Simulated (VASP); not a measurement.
# DyBe2F2 (P-6m2) in VASP: a series of runs

Runs on DyBe2F2. Level: PBE. Tasks: relaxation of cell and atoms, single point.

All numbers are computed with VASP 6.6.1; they aren't measurements. Logs are shortened: lines on timing, memory, paths and dates and some standing lists are left out, and cuts for length are marked.

## Step 1: The cell of the first run

Symmetry: P-6m2, No. 187, hexagonal system. Conventional cell: a = 3.672 Å, b = 3.672 Å, c = 6.159 Å, α = 90.00°, β = 90.00°, γ = 120.00°. Within 2.8 Å of Dy (site symmetry -6m2) lie 3 Be at 2.12 Å and 2 F at 2.22 Å. Be (site symmetry -6m2) has 3 Dy at 2.12 Å within 2.8 Å. Within 3.0 Å of Be (site symmetry -6m2) lie 6 F at 2.29 Å. Within 2.3 Å of F (site symmetry 3m) lie 1 F at 1.72 Å and 1 Dy at 2.22 Å and 3 Be at 2.29 Å.

The cell was generated, and may not be a known phase.

## Step 2: Relaxation of cell and atoms, PBE

Contents of INCAR:

```
ALGO = Normal ; EDIFF = 1E-7
EDIFFG = -0.04 ; ENCUT = 600
GGA = PE ; GGA_COMPAT = F
IBRION = 2 ; ISIF = 3
ISMEAR = 0 ; LASPH = T
LCHARG = F ; LMAXMIX = 6
LREAL = F ; LWAVE = F
NELM = 200 ; NELMIN = 4
NSW = 90 ; PREC = Accurate
SIGMA = 0.1
```

Contents of KPOINTS:

```
k-points
0
Gamma
  6 6 4
```

Contents of POSCAR:

```
DyBe2F2
1.0
    3.6715246300      0.0000000000      0.0000000000
   -1.8357623100      3.1796336000      0.0000000000
    0.0000000000      0.0000000000      6.1585561200
Dy Be F
1 2 2
Direct
    0.0000000000      0.0000000000      0.0000000000
    0.6666666700      0.3333333300      0.0000000000
    0.3333333300      0.6666666700      0.5000000000
    0.0000000000      0.0000000000      0.6396430900
    0.0000000000      0.0000000000      0.3603569100
```

Potentials or basis: VASP PAW PBE potentials, release 64 (Dy_3, Be, F), 4f in core.

The run is started by

```sh
$ cat potpaw_PBE.64/Dy_3/POTCAR potpaw_PBE.64/Be/POTCAR potpaw_PBE.64/F/POTCAR > POTCAR
$ mpirun -np 1 vasp_std > vasp.out
```

OUTCAR:

```text
EDIFF = 1E-7
   EDIFFG = -0.04
   ENCUT = 600
   GGA = PE
   IBRION = 2
   ISIF = 3
   ISMEAR = 0
   LASPH = T
   LREAL = F
   NELM = 200
   NELMIN = 4
   NSW = 90
   PREC = Accurate

 ion  position               nearest neighbor table
   1  0.000  0.000  0.000-   2 2.12   2 2.12   2 2.12   5 2.22   4 2.22
   2  0.667  0.333  0.000-   1 2.12   1 2.12   1 2.12
   3  0.333  0.667  0.500-
   4  0.000  0.000  0.640-   5 1.72   1 2.22
   5  0.000  0.000  0.360-   4 1.72   1 2.22

  LATTYP: Found a hexagonal cell.
 ALAT       =     3.6715246300
 C/A-ratio  =     1.6773838502

  Lattice vectors:

 A1 = (   3.6715246300,   0.0000000000,   0.0000000000)
 A2 = (  -1.8357623100,   3.1796336000,   0.0000000000)
 A3 = (   0.0000000000,   0.0000000000,   6.1585561200)

Analysis of symmetry for initial positions (statically):
=====================================================================
 Subroutine PRICEL returns:
 Original cell was already a primitive cell.

 Routine SETGRP: Setting up the symmetry group for a
 hexagonal supercell.

 Subroutine GETGRP returns: Found 12 space group operations
 (whereof 12 operations were pure point group operations)
 out of a pool of 24 trial point group operations.

The static configuration has the point symmetry D_3h.

Analysis of symmetry for dynamics (positions and initial velocities):
=====================================================================
 Subroutine PRICEL returns:
 Original cell was already a primitive cell.

 Routine SETGRP: Setting up the symmetry group for a
 hexagonal supercell.

 Subroutine GETGRP returns: Found 12 space group operations
 (whereof 12 operations were pure point group operations)
 out of a pool of 24 trial point group operations.

The dynamic configuration has the point symmetry D_3h.

 Subroutine INISYM returns: Found 12 space group operations
 (whereof 12 operations are pure point group operations),
 and found     1 'primitive' translations

----------------------------------------------------------------------------------------

                                     Primitive cell

  volume of cell :      71.8956

  direct lattice vectors                    reciprocal lattice vectors
     3.671524630  0.000000000  0.000000000     0.272366415  0.157250822  0.000000000
    -1.835762310  3.179633600  0.000000000     0.000000000  0.314501646  0.000000000
     0.000000000  0.000000000  6.158556120     0.000000000  0.000000000  0.162375723

  length of vectors
     3.671524630  3.671524627  6.158556120     0.314501645  0.314501646  0.162375723

  position of ions in fractional coordinates (direct lattice)
     0.000000000  0.000000000  0.000000000
     0.666666670  0.333333330  0.000000000
     0.333333330  0.666666670  0.500000000
     0.000000000  0.000000000  0.639643090
     0.000000000  0.000000000  0.360356910

  ion indices of the primitive-cell ions
   primitive index   ion index
                 1           1
                 2           2
                 3           3
                 4           4
                 5           5

----------------------------------------------------------------------------------------

 KPOINTS: k-points

Automatic generation of k-mesh.
 Grid dimensions read from file:
 generate k-points for:    6    6    4

 Generating k-lattice:

  Cartesian coordinates                     Fractional coordinates (reciprocal lattice)
     0.045394402  0.026208470  0.000000000     0.166666667  0.000000000  0.000000000
     0.000000000  0.052416941  0.000000000     0.000000000  0.166666667  0.000000000
     0.000000000  0.000000000  0.040593931     0.000000000  0.000000000  0.250000000

  Length of vectors
     0.052416941  0.052416941  0.040593931

  Shift w.r.t. Gamma in fractional coordinates (k-lattice)
     0.000000000  0.000000000  0.000000000

 Subroutine IBZKPT returns following result:
 ===========================================

 Found     21 irreducible k-points:

 Following reciprocal coordinates:
            Coordinates               Weight
[... 41 lines left out ...]
   NGX = 15   NGY = 15   NGZ = 25

--------------------------------------- Ionic step        1  -------------------------------------------

 number of electron      26.9999987 magnetization

 Free energy of the ion-electron system (eV)
  ---------------------------------------------------
  ext. energy  EPLUGINS =         0.00000000
  ---------------------------------------------------
  free energy    TOTEN  =       -12.92116742 eV

  energy without entropy =      -12.89511333  energy(sigma->0) =      -12.90814038

------------------------ aborting loop because EDIFF is reached ----------------------------------------

  FORCE on cell =-STRESS in cart. coord.  units (eV):
  Direction    XX          YY          ZZ          XY          YZ          ZX
  --------------------------------------------------------------------------------------
  -------------------------------------------------------------------------------------
  Total       10.8202805     10.8202805     15.2982138      0.0000000      0.0000000      0.0000000
  in kB      241.1274622    241.1274622    340.9171761      0.0000004      0.0000000      0.0000000
  external PRESSURE =     274.3907002 kB  Pullay stress =       0.0000000 kB
[... 98 lines left out ...]
  FREE ENERGIE OF THE ION-ELECTRON SYSTEM (eV)
  ---------------------------------------------------
  free  energy   TOTEN  =       -16.1132150817 eV

  energy  without entropy=      -16.1040178542  energy(sigma->0) =      -16.10861647

 E-fermi :  -0.0628     XC(G=0):  -7.5860

 val. band max:       -0.0883163744   @ k =   0.1667   0.0000   0.0000
 cond. band min:      -0.0497427613   @ k =   0.3333   0.3333   0.5000
 fundamental gap:      0.0385736131
 Fermi energy:        -0.0628210848

 k-point     1 :       0.0000    0.0000    0.0000
  band No.  band energies     occupation
      1     -24.8794      2.00000
      2     -23.0015      2.00000
      3     -22.6182      2.00000
      4     -22.6182      2.00000
      5     -20.0810      2.00000
      6      -5.6621      2.00000
[... 9 lines left out ...]
     16       0.6662      0.00000
     17       4.3469      0.00000
[... 383 lines left out ...]
      1     -24.9127      2.00000
      2     -22.8809      2.00000
      3     -22.6559      2.00000
      4     -22.6549      2.00000
      5     -20.1770      2.00000
      6      -4.9336      2.00000
[... 9 lines left out ...]
     16       1.6575      0.00000
     17       2.9467      0.00000

[... ionic steps 4 to 24 ...]

--------------------------------------- Ionic step       25  -------------------------------------------

 number of electron      27.0000007 magnetization

------------------------ aborting loop because EDIFF is reached ----------------------------------------

  FORCE on cell =-STRESS in cart. coord.  units (eV):
  Direction    XX          YY          ZZ          XY          YZ          ZX
  --------------------------------------------------------------------------------------
  -------------------------------------------------------------------------------------
  Total        0.0935998      0.0935998      0.0884847      0.0000000      0.0000000      0.0000000
  in kB        1.2842536      1.2842536      1.2140709      0.0000000      0.0000000      0.0000000
  external PRESSURE =       1.2608594 kB  Pullay stress =       0.0000000 kB
[... 63 lines left out ...]
  energy  without entropy=      -16.9653137972  energy(sigma->0) =      -16.97358492

--------------------------------------- Ionic step       27  -------------------------------------------

 number of electron      27.0000008 magnetization

 Free energy of the ion-electron system (eV)
  ---------------------------------------------------
  ext. energy  EPLUGINS =         0.00000000
  ---------------------------------------------------
  free energy    TOTEN  =       -16.98319345 eV

  energy without entropy =      -16.96677615  energy(sigma->0) =      -16.97498480

 E-fermi :   0.0606     XC(G=0):  -7.6816

 val. band max:        0.0205825236   @ k =   0.1667   0.0000   0.0000
 cond. band min:       0.0687121598   @ k =   0.0000   0.0000   0.0000
 fundamental gap:      0.0481296362
 Fermi energy:         0.0605700663

 k-point     1 :       0.0000    0.0000    0.0000
  band No.  band energies     occupation
      1     -24.3100      2.00000
      2     -22.7454      2.00000
      3     -22.6772      2.00000
      4     -22.6772      2.00000
      5     -20.3726      2.00000
      6      -5.5196      2.00000
[... 9 lines left out ...]
     16       0.7358      0.00000
     17       4.2438      0.00000
[... 430 lines left out ...]
  FREE ENERGIE OF THE ION-ELECTRON SYSTEM (eV)
  ---------------------------------------------------
  free  energy   TOTEN  =       -16.9831934508 eV

  energy  without entropy=      -16.9667761496  energy(sigma->0) =      -16.97498480

 reached required accuracy - stopping structural energy minimisation
```

Wall time 6.8 min (1 thread of AMD EPYC 9R45 (Zen 5), shared host); peak memory 0.22 GiB.

Results:

* Free energy: -16.9832 eV
* Relaxed volume: 23.33 Å³/atom
* Relaxed cell: a = 4.516 Å, b = 4.516 Å, c = 6.605 Å, α = 90.00°, β = 90.00°, γ = 120.00°
* Space group after relaxing (to 0.1 Å): P-6m2 (No. 187)
* Energy gained by relaxing: 812.4 meV/atom
* Ionic steps: 27
* Pressure after relaxing: 0.0 GPa
* Largest force after relaxing: 0.006 eV/Å
* Band gap on the k mesh: zero (an odd number of electrons rules out a gap without spin polarisation)

Forces on the atoms (eV/Å):
```
Dy   0.000  0.000  0.000
Be   0.000  0.000  0.000
Be   0.000  0.000  0.000
F    0.000  0.000  0.006
F    0.000  0.000 -0.006
```

The path:
| step | energy change (eV) | largest force (eV/Å) | pressure (GPa) | volume (Å³) |
| --- | --- | --- | --- | --- |
| 1 | 0.0000 | 8.5050 | 27.44 | 71.90 |
| 2 | -3.1636 | 1.1787 | 8.05 | 100.63 |
| 3 | -3.1920 | 1.2668 | 7.67 | 102.65 |
| 4 | -3.2280 | 1.4675 | 7.09 | 106.76 |
| 5 | -3.2168 | 2.0246 | 6.46 | 115.30 |
| 6 | -3.3015 | 0.9938 | -4.42 | 137.47 |
| 7 | -3.4963 | 0.0689 | -0.12 | 126.72 |
| 8 | -3.6951 | 0.4519 | -0.93 | 132.40 |
| 9 | -3.7181 | 0.6634 | -1.27 | 134.88 |
| 10 | -3.7962 | 0.7556 | -0.75 | 131.44 |
| 11 | -3.9657 | 1.0569 | 1.01 | 121.32 |
| 12 | -3.4499 | 0.1920 | 8.81 | 102.03 |
| 13 | -3.9126 | 1.7300 | 2.71 | 118.74 |
| 14 | -3.8648 | 1.7466 | 5.33 | 109.72 |
| 15 | -3.9116 | 1.8832 | 3.89 | 114.54 |
| 16 | -3.9286 | 1.7501 | 3.75 | 114.19 |
| 17 | -3.9688 | 1.3499 | 3.38 | 113.12 |
| 18 | -3.9961 | 0.4927 | 2.85 | 111.01 |
| 19 | -3.9969 | 0.6258 | 2.91 | 111.31 |
| 20 | -4.0090 | 0.5904 | 2.62 | 111.86 |
| 21 | -4.0368 | 0.4808 | 1.81 | 113.51 |
| 22 | -4.0583 | 0.2493 | 0.39 | 116.85 |
| 23 | -4.0584 | 0.2387 | 0.33 | 116.99 |
| 24 | -4.0594 | 0.2000 | 0.28 | 116.94 |
| 25 | -4.0615 | 0.0821 | 0.13 | 116.77 |
| 26 | -4.0607 | 0.1573 | -0.16 | 116.44 |
| 27 | -4.0620 | 0.0063 | 0.02 | 116.65 |

Final structure:
```
CELL_PARAMETERS angstrom
4.51599 0.00000 0.00000
-2.25800 3.91096 0.00000
0.00000 0.00000 6.60452
ATOMIC_POSITIONS crystal
Dy 0.00000 0.00000 0.00000
Be 0.66667 0.33333 0.00000
Be 0.33333 0.66667 0.50000
F 0.00000 0.00000 0.68497
F 0.00000 0.00000 0.31503
```

Caveat: the volume moved by over 15 % at a fixed basis, so the end points are rough; spin-orbit coupling is left out, which moves the levels of the heavy elements; the 4f electrons are frozen in the core, so they carry no moment and show no levels; the run has no spin polarisation.

## Step 3: Single point, PBE

This run uses another cell than the first one, of 27.71 Å³/atom.

Contents of INCAR:

```
PREC = Accurate
ENCUT = 600
EDIFF = 1E-6
ISMEAR = 0
SIGMA = 0.1
LREAL = False
LASPH = True
NELM = 200
ALGO = Normal
ISIF = 2
LWAVE = False
LCHARG = False
GGA = PE
NBANDS = 22
GGA_COMPAT = False
LMAXMIX = 6
```

Contents of KPOINTS:

```
regular mesh
0
Gamma
  12 12 6
```

Contents of POSCAR:

```
DyBe2F2
1.0
    4.8957525443      0.0000000000      0.0000000000
   -2.4478762722      4.2398460740      0.0000000000
    0.0000000000      0.0000000000      6.6747026512
Dy Be F
1 2 2
Direct
    0.0000000000      0.0000000000      0.0000000000
    0.6666666667      0.3333333333      0.0000000000
    0.3333333333      0.6666666667      0.5000000000
    0.0000000000      0.0000000000      0.6938020165
    0.0000000000      0.0000000000      0.3061979835
```

Potentials or basis: VASP PAW PBE potentials, release 64 (Dy_3, Be, F), 4f in core.

The run is started by

```sh
$ cat potpaw_PBE.64/Dy_3/POTCAR potpaw_PBE.64/Be/POTCAR potpaw_PBE.64/F/POTCAR > POTCAR
$ mpirun -np 1 vasp_std > vasp.out
```

Wall time 2.5 min (1 thread of AMD EPYC 9R45 (Zen 5), shared host); peak memory 0.43 GiB.

The run converged. Its results:

| Quantity | Value |
| --- | --- |
| Free energy | -17.2943 eV |
| Pressure | 0.3 GPa |
| Largest force | 0.253 eV/Å |
| Band gap on the k mesh | zero (an odd number of electrons rules out a gap without spin polarisation) |

Forces in eV/Å, atoms in the order of the input:
```
Dy   0.000  0.000  0.000
Be   0.000  0.000  0.000
Be   0.000  0.000  0.000
F    0.000  0.000 -0.253
F    0.000  0.000  0.253
```

Stress tensor (GPa, compression positive):
```
-0.13  0.00  0.00
 0.00 -0.13  0.00
 0.00  0.00  1.09
```

Levels at points of the mesh, in eV from the Fermi level:
| k point | band 9 | band 10 | band 11 | band 12 | band 13 | band 14 | band 15 | band 16 | band 17 | band 18 |
| --- | --- | --- | --- | --- | --- | --- | --- | --- | --- | --- |
| (0.00, 0.00, 0.00) | -3.82 | -3.82 | -3.65 | -2.55 | -0.62 | 0.15 | 0.15 | 0.96 | 3.99 | 3.99 |
| (0.50, 0.00, 0.00) | -3.97 | -3.88 | -2.55 | -2.27 | -0.84 | 0.37 | 1.38 | 1.83 | 2.52 | 2.85 |
| (0.00, 0.00, 0.50) | -3.71 | -3.58 | -3.58 | -3.54 | -1.18 | 0.17 | 0.17 | 2.65 | 2.81 | 3.85 |
| (0.50, 0.00, 0.50) | -3.80 | -3.64 | -3.61 | -2.23 | -0.50 | -0.27 | 1.40 | 1.58 | 2.22 | 3.17 |

Caveat: spin-orbit coupling is left out, which moves the levels of the heavy elements; the 4f electrons are frozen in the core, so they carry no moment and show no levels; the run has no spin polarisation. With open d or f shells a metallic result of PBE can be an artefact of self-interaction; +U or a hybrid may open a gap.

## Step 4: Relaxation of cell and atoms, PBE

This run uses another cell than the first one, of 27.05 Å³/atom.

Contents of INCAR:

```
SYSTEM = DyBe2F2
  PREC = Accurate
  ENCUT = 600
  EDIFF = 1E-7
  ISMEAR = 0
  SIGMA = 0.1
  LREAL = .False.
  LASPH = .True.
  NELM = 200
  ALGO = Normal
  ISIF = 3
  LWAVE = .False.
  LCHARG = .False.
  GGA = PE
  IBRION = 2
  NSW = 100
  EDIFFG = -0.01
  GGA_COMPAT = .False.
  NELMIN = 4
  LMAXMIX = 6
```

Contents of KPOINTS:

```
Automatic mesh
0
Gamma
  12 12 6
  0 0 0
```

Contents of POSCAR:

```
DyBe2F2
1.0
    4.8491237647      0.0000000000      0.0000000000
   -2.4245618824      4.1994643664      0.0000000000
    0.0000000000      0.0000000000      6.6407297399
Dy Be F
1 2 2
Direct
    0.0000000000      0.0000000000      0.0000000000
    0.6666666667      0.3333333333      0.0000000000
    0.3333333333      0.6666666667      0.5000000000
    0.0000000000      0.0000000000      0.6919896434
    0.0000000000      0.0000000000      0.3080103566
```

The run is started by

```sh
$ cat potpaw_PBE.64/Dy_3/POTCAR potpaw_PBE.64/Be/POTCAR potpaw_PBE.64/F/POTCAR > POTCAR
$ mpirun -np 1 vasp_std > vasp.out
```

Run time: 8.4 min. Hardware: 1 thread of AMD EPYC 9R45 (Zen 5), shared host; peak memory 0.43 GiB.

It converged, with:

```yaml
Free_energy: -17.2967 eV
Relaxed_volume: 27.20 Å³/atom
Relaxed_cell: a = 4.850 Å, b = 4.850 Å, c = 6.677 Å, α = 90.00°, β = 90.00°, γ = 120.00°
Space_group_after_relaxing_to_0.1_Å: P-6m2 (No. 187)
Energy_gained_by_relaxing: 0.7 meV/atom
Ionic_steps: 8
Pressure_after_relaxing: 0.0 GPa
Band_gap_on_the_k_mesh: zero (an odd number of electrons rules out a gap without spin polarisation)
```

The path:
| step | energy change (eV) | largest force (eV/Å) | pressure (GPa) | volume (Å³) |
| --- | --- | --- | --- | --- |
| 1 | 0.0000 | 0.2391 | 0.49 | 135.23 |
| 2 | 0.0024 | 0.3261 | -0.57 | 136.84 |
| 3 | -0.0036 | 0.0179 | 0.02 | 135.93 |
| 4 | -0.0036 | 0.0230 | 0.00 | 135.94 |
| 5 | -0.0037 | 0.0053 | 0.02 | 135.93 |
| 6 | -0.0037 | 0.0031 | 0.03 | 135.93 |
| 7 | -0.0037 | 0.0013 | 0.03 | 135.96 |
| 8 | -0.0037 | 0.0003 | 0.01 | 136.00 |

Final structure:
```xyz
5
Lattice="4.8498 0.0000 0.0000 -2.4249 4.2001 0.0000 0.0000 0.0000 6.6767" Properties=species:S:1:pos:R:3 pbc="T T T"
Dy    4.8498    0.0000    0.0000
Be    2.4249    1.4000    0.0000
Be    0.0000    2.8000    3.3384
F     0.0000    0.0000    4.6174
F     0.0000    0.0000    2.0593
```

Levels at points of the mesh, in eV from the Fermi level:
| k point | band 9 | band 10 | band 11 | band 12 | band 13 | band 14 | band 15 | band 16 | band 17 |
| --- | --- | --- | --- | --- | --- | --- | --- | --- | --- |
| (0.00, 0.00, 0.00) | -3.82 | -3.82 | -3.68 | -2.55 | -0.63 | 0.13 | 0.13 | 0.94 | 4.01 |
| (0.50, 0.00, 0.00) | -3.93 | -3.87 | -2.55 | -2.28 | -0.82 | 0.38 | 1.42 | 1.79 | 2.53 |
| (0.00, 0.00, 0.50) | -3.78 | -3.56 | -3.56 | -3.56 | -1.20 | 0.15 | 0.15 | 2.67 | 2.80 |
| (0.50, 0.00, 0.50) | -3.79 | -3.70 | -3.59 | -2.23 | -0.50 | -0.24 | 1.43 | 1.56 | 2.25 |

Caveat: spin-orbit coupling is left out, which moves the levels of the heavy elements; the 4f electrons are frozen in the core, so they carry no moment and show no levels; the run has no spin polarisation.

## Step 5: Summary

```tsv
task	cell	k mesh	gap on the mesh (eV)	pressure (GPa)	relaxed volume (Å³/atom)	largest force (eV/Å)
relaxation of cell and atoms	relaxed from a = 3.672, b = 3.672, c = 6.159 Å, angles 90.0, 90.0, 120.0°, 5 atoms, atomic positions A	6 × 6 × 4	none	0.0	23.33	0.01
single point	a = 4.896, b = 4.896, c = 6.675 Å, angles 90.0, 90.0, 120.0°, 5 atoms, atomic positions B	12 × 12 × 6	none	0.3	-	0.25
relaxation of cell and atoms	relaxed from a = 4.849, b = 4.849, c = 6.641 Å, angles 90.0, 90.0, 120.0°, 5 atoms, atomic positions C	12 × 12 × 6	none	0.0	27.20	-
```

Alike in all rows: level PBE; potentials or basis VASP PAW PBE potentials, release 64 (Dy_3, Be, F), 4f in core; no spin polarisation; cutoff (eV) 600; smearing gaussian 0.1 eV.

Caveats: spin-orbit coupling is left out, which moves the levels of the heavy elements; the 4f electrons are frozen in the core, so they carry no moment and show no levels; the run has no spin polarisation; the volume moved by over 15 % at a fixed basis, so the end points are rough (at least some runs).

Absolute energies hang on the potentials; compare differences alone.

The gap in the log of VASP goes by the Fermi energy; the results here count the filled bands.